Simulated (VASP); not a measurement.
# CsHS (P1) in VASP: further runs

CsHS is run at these levels: PBE+D3(BJ); tasks: single point.

Program: VASP 6.6.1. These are calculated values, not measurements. Logs are shortened: lines on timing, memory, paths and dates and some standing lists are left out, and cuts for length are marked.

## Step 1: The cell of the first run

The typed cell holds 24 atoms: a = 8.310 Å, b = 8.310 Å, c = 9.163 Å, α = 90.00°, β = 90.00°, γ = 90.00°.

## Step 2: Single point, PBE+D3(BJ)

Input file INCAR:

```
PREC     = Accurate       # precision mode
ENCUT    = 520            # plane-wave cutoff, eV
EDIFF    = 1E-6           # SCF threshold, eV
ISMEAR   = -1             # smearing method
SIGMA    = 0.05           # smearing width, eV
LREAL    = Auto         
LASPH    = True           # aspherical terms in the spheres
NELM     = 60             # most SCF steps
ALGO     = Normal         # electronic algorithm
ISIF     = 2              # what is computed and relaxed
LWAVE    = False          # write WAVECAR
LCHARG   = False          # write CHGCAR
GGA      = PE             # functional
IVDW     = 12             # dispersion correction
NBANDS   = 82             # bands
```

Input file KPOINTS:

```
Automatic mesh
0
Gamma
  1 1 1
```

Input file POSCAR:

```
CsHS
1.0
    8.3099230000      0.0000000000      0.0000000000
    0.0000000000      8.3099230000      0.0000000000
    0.0000000000      0.0000000000      9.1628880000
Cs H S
8 8 8
Direct
    0.3938544316     -0.0284118156      0.3248975650
   -0.1170407957      0.0628285003      0.2308442491
    0.0380388603     -0.0550666956      0.7916063145
    0.0074368920      0.5002332753      0.1972740472
    0.0547177152      0.5126040277      0.7795686251
    0.5561303035      0.5092826973      0.7589310270
    0.5709679861      0.4896314924      0.1839376406
    0.4858408435     -0.0212396673      0.7585381378
    0.2968378889      0.1661627912      0.1508803775
    0.1975108554      0.5663831061      0.4408435419
    0.1628534946      0.7532560771      0.0269783937
    0.2060548575      0.2741541648      0.4391846763
    0.7123411372      0.6920040053      0.4846070366
    0.7821492449      0.2189911988     -0.2168639407
    0.6910653685      0.2680048901      0.5401353809
    0.7185626148      0.9357006076     -0.0115465779
    0.7612224566      0.2502790940     -0.0711238640
    0.2205916950      0.2040933472      0.0284844691
    0.3020124254      0.2721445193      0.5551088260
    0.8428357278      0.3260439357      0.5306514715
    0.1263910628      0.7257588307      0.4204569564
    0.7353497740      0.8507660059      0.4832755786
    0.7381416170      0.7797304500     -0.0408495662
    0.3225180306      0.7200548068     -0.0075522041
```

Potentials or basis: VASP PAW PBE potentials, release 64 (Cs_sv, H, S).

On the command line:

```console
$ cat potpaw_PBE.64/Cs_sv/POTCAR potpaw_PBE.64/H/POTCAR potpaw_PBE.64/S/POTCAR > POTCAR
$ mpirun -np 1 vasp_gam > vasp.out
```

OUTCAR:

```text
PREC = Accurate
   ENCUT = 520
   EDIFF = 1E-6
   ISMEAR = -1
   LREAL = Auto
   LASPH = True
   NELM = 60
   ISIF = 2
   GGA = PE
   IVDW = 12
 IVDW          = 12

 ion  position               nearest neighbor table
   1  0.394  0.972  0.325-
   2  0.883  0.063  0.231-
   3  0.038  0.945  0.792-
   4  0.007  0.500  0.197-  21 2.94
   5  0.055  0.513  0.780-
   6  0.556  0.509  0.759-
   7  0.571  0.490  0.184-
   8  0.486  0.979  0.759-
   9  0.297  0.166  0.151-  18 1.33
  10  0.198  0.566  0.441-  21 1.46
  11  0.163  0.753  0.027-  24 1.39
  12  0.206  0.274  0.439-  19 1.33
  13  0.712  0.692  0.485-  22 1.33
  14  0.782  0.219  0.783-  17 1.37
  15  0.691  0.268  0.540-  20 1.35
  16  0.719  0.936  0.988-  23 1.33
  17  0.761  0.250  0.929-  14 1.37
  18  0.221  0.204  0.028-   9 1.33
  19  0.302  0.272  0.555-  12 1.33
  20  0.843  0.326  0.531-  15 1.35
  21  0.126  0.726  0.420-  10 1.46   4 2.94
  22  0.735  0.851  0.483-  13 1.33
  23  0.738  0.780  0.959-  16 1.33
  24  0.323  0.720  0.992-  11 1.39

  LATTYP: Found a simple tetragonal cell.
 ALAT       =     8.3099230000
 C/A-ratio  =     1.1026441521

  Lattice vectors:

 A1 = (   8.3099230000,   0.0000000000,   0.0000000000)
 A2 = (   0.0000000000,   8.3099230000,   0.0000000000)
 A3 = (   0.0000000000,   0.0000000000,   9.1628880000)

Analysis of symmetry for initial positions (statically):
=====================================================================
 Subroutine PRICEL returns:
 Original cell was already a primitive cell.

 Routine SETGRP: Setting up the symmetry group for a
 simple tetragonal supercell.

 Subroutine GETGRP returns: Found  1 space group operations
 (whereof  1 operations were pure point group operations)
 out of a pool of 16 trial point group operations.

The static configuration has the point symmetry C_1 .

Analysis of symmetry for dynamics (positions and initial velocities):
=====================================================================
 Subroutine PRICEL returns:
 Original cell was already a primitive cell.

 Routine SETGRP: Setting up the symmetry group for a
 simple tetragonal supercell.

 Subroutine GETGRP returns: Found  1 space group operations
 (whereof  1 operations were pure point group operations)
 out of a pool of 16 trial point group operations.

The dynamic configuration has the point symmetry C_1 .

 Subroutine INISYM returns: Found  1 space group operations
 (whereof  1 operations are pure point group operations),
 and found     1 'primitive' translations

----------------------------------------------------------------------------------------

                                     Primitive cell

  volume of cell :     632.7416

  direct lattice vectors                    reciprocal lattice vectors
     8.309923000  0.000000000  0.000000000     0.120338058  0.000000000  0.000000000
     0.000000000  8.309923000  0.000000000     0.000000000  0.120338058  0.000000000
     0.000000000  0.000000000  9.162888000     0.000000000  0.000000000  0.109135897

  length of vectors
     8.309923000  8.309923000  9.162888000     0.120338058  0.120338058  0.109135897

  position of ions in fractional coordinates (direct lattice)
     0.393854432  0.971588184  0.324897565
     0.882959204  0.062828500  0.230844249
     0.038038860  0.944933304  0.791606315
     0.007436892  0.500233275  0.197274047
     0.054717715  0.512604028  0.779568625
     0.556130303  0.509282697  0.758931027
[... 16 lines left out ...]
     0.738141617  0.779730450  0.959150434
     0.322518031  0.720054807  0.992447796

  ion indices of the primitive-cell ions
   primitive index   ion index
                 1           1
                 2           2
                 3           3
                 4           4
                 5           5
                 6           6
[... 16 lines left out ...]
                23          23
                24          24

----------------------------------------------------------------------------------------

 KPOINTS: Automatic mesh

Automatic generation of k-mesh.
 Grid dimensions read from file:
 generate k-points for:    1    1    1

 Generating k-lattice:

  Cartesian coordinates                     Fractional coordinates (reciprocal lattice)
     0.120338058  0.000000000  0.000000000     1.000000000  0.000000000  0.000000000
     0.000000000  0.120338058  0.000000000     0.000000000  1.000000000  0.000000000
     0.000000000  0.000000000  0.109135897     0.000000000  0.000000000  1.000000000

  Length of vectors
     0.120338058  0.120338058  0.109135897

  Shift w.r.t. Gamma in fractional coordinates (k-lattice)
     0.000000000  0.000000000  0.000000000

 Subroutine IBZKPT returns following result:
 ===========================================

 Found      1 irreducible k-points:

 Following reciprocal coordinates:
            Coordinates               Weight
  0.000000  0.000000  0.000000      1.000000
   k-points           NKPTS =      1   k-points in BZ     NKDIM =      1   number of bands    NBANDS=     82
   number of dos      NEDOS =    301   number of ions     NIONS =     24
   total plane-waves  NPLWV = 286720
   dimension x,y,z NGX =    64 NGY =   64 NGZ =   70
   dimension x,y,z NGXF=   128 NGYF=  128 NGZF=  140
   ions per type =               8   8   8
   NGX,Y,Z   is equivalent  to a cutoff of  12.80, 12.80, 12.70 a.u.
   NGXF,Y,Z  is equivalent  to a cutoff of  25.61, 25.61, 25.40 a.u.
 SYSTEM =  unknown system
   PREC   = accura    normal or accurate (medium, high low for compatibility)
   ISTART =      0    job   : 0-new  1-cont  2-samecut
   ICHARG =      2    charge: 1-file 2-atom 10-const
   ISPIN  =      1    spin polarized calculation?
   LNONCOLLINEAR =      F non collinear calculations
   LSORBIT =      F    spin-orbit coupling
   LASPH  =      T    aspherical Exc in radial PAW
   ENCUT  =  520.0 eV  38.22 Ry    6.18 a.u.  15.45 15.45 17.04*2*pi/ulx,y,z
   NELM   =     60;   NELMIN=  2; NELMDL= -5     # of ELM steps
   EDIFF  = 0.1E-05   stopping-criterion for ELM
   LREAL  =      T    real-space projection
   EDIFFG = 0.1E-04   stopping-criterion for IOM
   NSW    =      0    number of steps for IOM
   IBRION =     -1    ionic relax: 0-MD 1-quasi-New 2-CG
   NFREE  =      0    steps in history (QN), initial steepest desc. (CG)
   ISIF   =      2    stress and relaxation
   ISYM   =      2    0-nonsym 1-usesym 2-fastsym
   POTIM  = 0.5000    time-step for ionic-motion
   TEBEG  =    0.0;   TEEND  =   0.0 temperature during run
   PSTRESS=    0.0 pullay stress
   NELECT =     128.0000    total number of electrons
   NUPDOWN=      -1.0000    fix difference up-down
   EMIN   =  10.00;   EMAX   =-10.00  energy-range for DOS
   EFERMI =   0.00;   METHOD = LEGACY
   ISMEAR =    -1;   SIGMA  =   0.05  broadening in eV -4-tet -1-fermi 0-gaus
   EFERMI_NEDOS =   21; number of points for ismear=-14 and -15
   IALGO  =     38    algorithm
   IMIX   =      4    mixing-type and parameters
     AMIX     =   0.40;   BMIX     =  1.00
     AMIX_MAG =   1.60;   BMIX_MAG =  1.00
  volume/ion in A,a.u.               =      26.36       177.91
  Fermi-wavevector in a.u.,A,eV,Ry     =   0.961028  1.816080 12.565998  0.923575
  Thomas-Fermi vector in A             =   2.090364
   LORBIT       =      0    0 simple, 1 ext, 2 COOP (PROOUT), +10 PAW based schemes
   GGA     = PE    functional components
   LHFCALC =     F    Hartree Fock is set to
   AEXX    =    0.0000 exact exchange contribution
   IVDW    =    12    specifies the selected vdW correction
   LEPSILON=     F    determine dielectric tensor
   LRPA    =     F    only Hartree local field effects (RPA)
 non-spin polarized calculation
  energy-cutoff  :      520.00
  volume of cell :      632.74
 maximum number of plane-waves:      8528
 NGX is ok and might be reduce to    64
   NGX = 31   NGY = 31   NGZ = 35

 number of electron     128.0000001 magnetization

 Free energy of the ion-electron system (eV)
  ---------------------------------------------------
  ext. energy  EPLUGINS =         0.00000000
  ---------------------------------------------------
  free energy    TOTEN  =       -81.31767847 eV

  energy without entropy =      -81.31767847  energy(sigma->0) =      -81.31767847

 E-fermi :   2.4882     XC(G=0):  -7.9693

 val. band max:        1.2230261640   @ k =   0.0000   0.0000   0.0000
 cond. band min:       3.8684842061   @ k =   0.0000   0.0000   0.0000
 fundamental gap:      2.6454580421
 Fermi energy:         2.4881569816

 k-point     1 :       0.0000    0.0000    0.0000
  band No.  band energies     occupation
      1     -20.5079      2.00000
      2     -19.9738      2.00000
      3     -19.9121      2.00000
      4     -19.8688      2.00000
      5     -19.8388      2.00000
      6     -19.7577      2.00000
[... 68 lines left out ...]
     75       5.4750      0.00000
     76       5.6927      0.00000
 [bands above 76 left out]

------------------------ aborting loop because EDIFF is reached ----------------------------------------

 Edisp (eV)   -3.94466

 E8    (eV) :    -1.8860

  FORCE on cell =-STRESS in cart. coord.  units (eV):
  Direction    XX          YY          ZZ          XY          YZ          ZX
  --------------------------------------------------------------------------------------
  -------------------------------------------------------------------------------------
  Total      11.83897    10.22866     5.84936     1.38596    -0.51150     2.08896
  in kB      29.97769    25.90019    14.81129     3.50942    -1.29519     5.28949
  external pressure =       23.56 kB  Pullay stress =        0.00 kB

 VOLUME and BASIS-vectors are now :
 -----------------------------------------------------------------------------
  energy-cutoff  :      520.00
  volume of cell :      632.74
      direct lattice vectors                 reciprocal lattice vectors
     8.309923000  0.000000000  0.000000000     0.120338058  0.000000000  0.000000000
     0.000000000  8.309923000  0.000000000     0.000000000  0.120338058  0.000000000
     0.000000000  0.000000000  9.162888000     0.000000000  0.000000000  0.109135897

 POSITION                                       TOTAL-FORCE (eV/Angst)
 -----------------------------------------------------------------------------------
      3.27290      8.07382      2.97700         0.418361     -0.315354     -0.081840
      7.33732      0.52210      2.11520         0.399143     -0.155767      0.165256
      0.31610      7.85232      7.25340        -0.047284      0.585272     -0.687967
      0.06180      4.15690      1.80760        -0.281282     -0.403223     -0.534701
      0.45470      4.25970      7.14310         0.012971     -0.355696     -0.313799
      4.62140      4.23210      6.95400        -0.351844      0.116919     -0.612954
[... 16 lines left out ...]
      6.13390      6.47950      8.78859         0.382104     -0.658554      0.415592
      2.68010      5.98360      9.09369        -1.205560      0.302787      0.445207
 -----------------------------------------------------------------------------------
    total drift:                                0.000881      0.002851      0.000407

  FREE ENERGIE OF THE ION-ELECTRON SYSTEM (eV)
  ---------------------------------------------------
  free  energy   TOTEN  =       -85.2623388979 eV

  energy  without entropy=      -85.2623388979  energy(sigma->0) =      -85.26233890
```

Wall time 1.7 min (1 thread of Intel Xeon Platinum 8259CL at 2.50GHz (Skylake/Cascade Lake), shared host); peak memory 0.56 GiB.

What came out:

| Item | Value |
| --- | --- |
| Free energy | -85.2623 eV |
| Pressure | 2.4 GPa |
| Largest force | 2.250 eV/Å |
| Dispersion energy per atom | -0.164 eV |

Forces in eV/Å, atoms in the order of the input:
```
Cs   0.418 -0.315 -0.082
Cs   0.399 -0.156  0.165
Cs  -0.047  0.585 -0.688
Cs  -0.281 -0.403 -0.535
Cs   0.013 -0.356 -0.314
Cs  -0.352  0.117 -0.613
Cs  -0.414 -0.072  0.363
Cs  -0.049  0.390 -0.085
H    0.123  0.209 -0.006
H   -0.452  1.785 -0.127
H    1.051 -0.214 -0.112
H   -0.389  0.021 -0.274
H    0.079 -0.358 -0.011
H    0.077  0.266  0.183
H    0.159 -0.010 -0.142
H   -0.056  0.326  0.007
S    0.087 -0.333 -0.054
S   -0.093  0.242 -0.190
S    0.414  0.151  0.280
S   -0.432 -0.115 -0.331
S    0.998 -1.496  1.351
S   -0.431  0.092  0.352
S    0.382 -0.659  0.416
S   -1.206  0.303  0.445
```

Stress tensor (GPa, compression positive):
```
 3.00  0.35  0.53
 0.35  2.59 -0.13
 0.53 -0.13  1.48
```

Caveat: the k points lie up to 0.76 Å⁻¹ apart; spin-orbit coupling is left out, which moves the levels of the heavy elements; forces of over 1 eV/Å act on the atoms, so gaps and moduli don't describe the material at rest.

## Step 3: Single point, PBE+D3(BJ)

Input file INCAR:

```
SYSTEM = CsHS
PREC     = Accurate       ! precision mode
ENCUT    = 520            ! plane-wave cutoff, eV
EDIFF    = 1E-7           ! SCF threshold, eV
ISMEAR   = -1             ! smearing method
SIGMA    = 0.05           ! smearing width, eV
LREAL    = Auto         
LASPH    = .True.         ! aspherical terms in the spheres
NELM     = 100            ! most SCF steps
ALGO     = Normal         ! electronic algorithm
ISIF     = 2              ! what is computed and relaxed
LWAVE    = .False.        ! write WAVECAR
LCHARG   = .False.        ! write CHGCAR
GGA      = PE             ! functional
IVDW     = 12             ! dispersion correction
NBANDS   = 82             ! bands
```

Input file KPOINTS:

```
regular mesh
0
Gamma
  1 1 1
  0 0 0
```

Input file POSCAR:

```
CsHS
1.0
    8.3099230000      0.0000000000      0.0000000000
    0.0000000000      8.3099230000      0.0000000000
    0.0000000000      0.0000000000      9.1628880000
Cs H S
8 8 8
Direct
    0.4300882210      0.0039350545      0.3351454258
   -0.1155967390      0.0616491874      0.2204217710
    0.0451267719     -0.0150783587      0.7669743426
    0.0134056597      0.4804737661      0.2066597344
    0.0604097054      0.5273454399      0.7704121233
    0.5792592783      0.5052754400      0.7321490779
    0.5583324900      0.4943968795      0.2037894603
    0.5038193495     -0.0185561286      0.7932542666
    0.2459589577      0.1894963407      0.1484793877
    0.0565107523      0.8122457934      0.4494871049
    0.2029260680      0.8378296646      0.0333846709
    0.1853085763      0.2130224311      0.4460929785
    0.8005369003      0.7141582419      0.4266667889
    0.8426191193      0.3303761058      0.0342250173
    0.7742430345      0.2205315260      0.5226518102
    0.9554119816      0.7433522549     -0.0322169168
    0.7202834491      0.2946718038     -0.0431632472
    0.2439132107      0.1694239525     -0.0010258774
    0.3014107351      0.2819400372      0.5563420616
    0.8637023472      0.3387396008      0.4867024458
    0.1724444378      0.7237612190      0.5170967931
    0.7036527294      0.8246165458      0.5101994044
    0.7965777782      0.7630636289     -0.0141330986
    0.3260800371      0.7285145723      0.0489801905
```

Potentials or basis: VASP PAW PBE potentials, release 64 (Cs_sv, H, S).

On the command line:

```console
$ cat potpaw_PBE.64/Cs_sv/POTCAR potpaw_PBE.64/H/POTCAR potpaw_PBE.64/S/POTCAR > POTCAR
$ mpirun -np 1 vasp_gam > vasp.out
```

It took 90 s on 1 thread of Intel Xeon Platinum 8259CL at 2.50GHz (Skylake/Cascade Lake), shared host; peak memory 0.56 GiB.

It converged, with:

```
Free energy                : -84.7374 eV
Pressure                   : 2.7 GPa
Largest force              : 2.693 eV/Å
Dispersion energy per atom : -0.164 eV
```

Forces in eV/Å, atoms in the order of the input:
```
Cs  -0.190 -0.389 -0.341
Cs   0.165 -0.640  0.110
Cs  -0.587  0.381 -0.779
Cs   1.045  0.932  0.067
Cs  -0.105 -0.987  0.443
Cs  -0.650  0.693 -1.019
Cs  -0.387  0.211  0.879
Cs   0.260 -0.050 -0.081
H    0.033 -0.039 -0.836
H    0.218 -0.076  0.286
H    0.609 -0.342  0.197
H    1.458  1.142  1.955
H   -0.994  1.132  1.113
H    1.501  0.323  0.684
H   -1.299 -1.721  0.585
H   -0.050  0.062  0.218
S   -0.974 -1.527 -0.774
S   -0.230  0.814  1.493
S   -1.235 -1.099 -1.603
S    0.773  1.473 -0.230
S    0.124  0.596 -1.297
S    1.373 -1.136 -0.955
S   -0.059 -0.101  0.181
S   -0.799  0.350 -0.296
```

Stress tensor (GPa, compression positive):
```
 3.06 -0.10 -0.13
-0.10  3.52 -0.92
-0.13 -0.92  1.39
```

Levels at points of the mesh, in eV from the Fermi level:
| k point | band 60 | band 61 | band 62 | band 63 | band 64 | band 65 | band 66 | band 67 | band 68 | band 69 |
| --- | --- | --- | --- | --- | --- | --- | --- | --- | --- | --- |
| (0.00, 0.00, 0.00) | -1.66 | -1.61 | -1.42 | -1.35 | -1.26 | 1.38 | 1.98 | 2.18 | 2.45 | 2.53 |

Caveat: the k points lie up to 0.76 Å⁻¹ apart; the atoms stand as in a frame of molecular dynamics; spin-orbit coupling is left out, which moves the levels of the heavy elements; forces of over 1 eV/Å act on the atoms, so gaps and moduli don't describe the material at rest.

(Continued in part 2 of 2.)
